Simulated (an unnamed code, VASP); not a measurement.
**Two plane-wave programs on KCl**

```
K Cl
1.0
     0.00000    3.14485    3.06623
     3.14485    0.00000    3.06623
     3.14485    3.14485    0.00000
K Cl
1 1
Direct
  0.00000 0.00000 0.00000
  0.50000 0.50000 0.50000
```

Change from the starting cell: uniaxial_z strain -2.5%.

Alike in both runs: task single point; functional HSE06; k mesh 6 × 6 × 6; no spin polarisation.

|  | VASP | unnamed code |
| --- | --- | --- |
| version | VASP 6.6.1 | unnamed code |
| potentials or method | VASP PAW PBE potentials, release 64 (K_sv, Cl) | plane waves, PAW |
| plane-wave cutoff (eV) | 520 | 420 |
| occupations | gaussian, width 0.01 eV | fixed |
| valence electrons in the cell | 16 | 16 |

VASP gave:

- gap on the k mesh at the Fermi level (eV): 6.58
- pressure (GPa): 1.1
- traceless stress, the component that is largest in VASP (GPa): 0.78

Question: Estimate the unnamed code's values.

Answer: gap on the k mesh at the Fermi level (eV): 6.58; pressure (GPa): 1.0; traceless stress, the component that is largest in VASP (GPa): 0.76.

The unnamed code's warnings: stress exchange threshold loose, stress scf threshold loose.
